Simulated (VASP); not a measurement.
The system is YN.

```
Y N
1.0
     0.00000    2.59394    2.59394
     2.59394    0.00000    2.59394
     2.59394    2.59394    0.00000
Y N
1 1
Direct
  0.00000 0.00000 0.00000
  0.25000 0.25000 0.25000
```

Base run:

| Quantity | Value |
| --- | --- |
| Program | VASP 6.6.1 |
| Functional | PBE |
| Potentials or basis | VASP PAW PBE potentials, release 64 (Y_sv, N) |
| Cutoff | 600 eV |
| k mesh | 9 × 9 × 9 |
| Occupations | fermi-dirac, width 0.05 eV |
| Spin | no spin polarisation |

Its results: band gap on the k mesh 2.24 eV (least direct gap 2.35 eV); pressure 6.2 GPa.

The run is repeated on the same cell with these changes: functional from PBE to r2SCAN; cutoff from 600 eV to 660 eV. What comes out?

Band gap on the k mesh 2.71 eV (least direct gap 2.72 eV); pressure 5.9 GPa.

Caveats: the cell stands under pressure; an odd mesh through Γ misses points on the zone boundary, where band edges can lie; the PAW data sets were made with another functional, which shifts forces and pressure a little (at least some runs).

Wall time of the runs with 2 atoms in the input: PBE single point, 25 s on one MPI rank of Intel Xeon Platinum 8488C (Sapphire Rapids); r2SCAN single point, 48 s on one MPI rank of AMD EPYC 9R45 (Zen 5). The times give a sense of scale, and aren't a controlled comparison. The hosts were shared, so the times are rough.
